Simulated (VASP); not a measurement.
A run of VASP 6.6.1 is set up as follows.

The input INCAR:

```
SYSTEM = CdTe
PREC = Accurate ; ENCUT = 500
EDIFF = 1E-6 ; ISMEAR = 0
SIGMA = 0.01 ; LREAL = .False.
LASPH = .True. ; NELM = 120
ALGO = Normal ; ISIF = 2
LWAVE = .False. ; LCHARG = .False.
GGA = PE ; NBANDS = 16
ISYM = 0 ; GGA_COMPAT = .False.
```

KPOINTS

```
Automatic mesh
0
Gamma
  3 3 3
  0.25 0.25 0.25
```

Contents of POSCAR:

```
CdTe
1.0
    0.0000000000      3.2781244367      3.2781244367
    3.2781244367      0.0000000000      3.2781244367
    3.2781244367      3.2781244367      0.0000000000
Cd Te
1 1
Direct
   -0.0007976750     -0.0007976750     -0.0007976750
    0.7507976750      0.7507976750      0.7507976750
```

Potentials or basis: VASP PAW PBE potentials, release 64 (Cd, Te).

Command:

```console
$ cat potpaw_PBE.64/Cd/POTCAR potpaw_PBE.64/Te/POTCAR > POTCAR
$ mpirun -np 1 vasp_std > vasp.out
```

Problem. Estimate the largest force.

Solution. 0.079 eV/Å.

Problem. What does it give for the pressure?

Solution. 1.6 GPa.

Problem. What does it give for the band gap on the k mesh?

Solution. 1.29 eV.

Stress tensor (GPa, compression positive):
```
1.60 0.14 0.14
0.14 1.60 0.14
0.14 0.14 1.60
```

Caveat: spin-orbit coupling is left out, which moves the levels of the heavy elements; a shifted mesh leaves out Γ, where band edges can lie. A k mesh can miss the band edges.

Time and hardware: the PBE single point behind this (2 atoms in its input) took 70 s of wall time on one MPI rank of Intel Xeon (Emerald Rapids). The host was shared with other jobs.
